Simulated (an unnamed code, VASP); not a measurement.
# PbO in VASP and in the unnamed code

```
Pb O
1.0
     4.18493    0.00000    0.00000
    -2.09246    3.62425    0.00000
     0.00000    0.00000    5.64398
Pb O
2 2
Cartesian
  2.0925 1.2081 2.7299
  0.0000 2.4162 -0.0921
  2.0925 1.2081 5.0605
  0.0000 2.4162 2.2385
```

Alike in both runs: task relaxation of cell and atoms; functional r2SCAN; k mesh 6 × 6 × 6; occupations gaussian, width 0.02 eV; no spin polarisation.

|  | VASP | unnamed code |
| --- | --- | --- |
| version | VASP 6.6.1 | unnamed code |
| potentials or method | VASP PAW PBE potentials, release 64 (Pb_d, O) | scalar-relativistic, plane waves, PAW |
| plane-wave cutoff (eV) | 600 | 500 |
| valence electrons in the cell | 40 | 40 |

|  | VASP | unnamed code | unnamed code less VASP |
| --- | --- | --- | --- |
| gap on the k mesh at the Fermi level, each at its own relaxed structure (eV) | 1.98 | 1.99 | +0.015 |
| relaxed volume (Å³/atom) | 21.47 | 21.45 | -0.022 |
| relaxed length of the cell vector where the two differ most in proportion (Å) | 5.602 | 5.622 | +0.0207 |

VASP's potentials were made for PBE, not for r2SCAN.

Neither program's run includes spin-orbit coupling.

Cost of the runs:

- unnamed code: 87 s of wall time on 1 thread of an Intel Xeon at 2.5 GHz (Skylake/Cascade Lake), started by `dft run input.yaml --threads 1 --pin off --max-ram 2560MiB --backend cpu --events-out ev --progress --plain --runs-dir out`.

Each run was timed once on a host shared with other jobs, which can slow it. The unnamed code's time covers its whole relaxation, of 4 steps. The unnamed code was a development build.
